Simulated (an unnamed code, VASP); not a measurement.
## Pd: VASP beside the unnamed code

```
Pd
1.0
     4.54574    0.00000    0.00000
    -2.27287    3.93673    0.00000
     0.00000    0.00000    2.68772
Pd
3
Direct
  0.00000 0.00000 0.00000
  0.33333 0.66667 0.50000
  0.66667 0.33333 0.50000
```

Alike in both runs: task single point; functional BLYP; k mesh 9 × 9 × 13; occupations fermi-dirac, width 0.05 eV; collinear spin.

|  | VASP | unnamed code |
| --- | --- | --- |
| version | VASP 6.6.1 | unnamed code |
| potentials or method | VASP PAW PBE potentials, release 64 (Pd) | plane waves (420 eV) with PAW, scalar-relativistic |
| plane-wave cutoff (eV) | 500 | 420 |
| valence electrons in the cell | 30 | 54 |

|  | VASP | unnamed code | unnamed code less VASP |
| --- | --- | --- | --- |
| pressure (GPa) | 6.3 | 6.0 | -0.31 |
| traceless stress, the component that is largest in VASP (GPa) | 0.36 | 0.30 | -0.063 |
| net moment per atom (μB) | 0.01 | 0.00 | -0.009 |

VASP's potentials were made for PBE, not for BLYP. VASP's potentials hold 30 valence electrons a cell and the unnamed code's 54, so a difference there can come from the potentials and not from the codes. The unnamed code's warnings: seeded moment not kept.
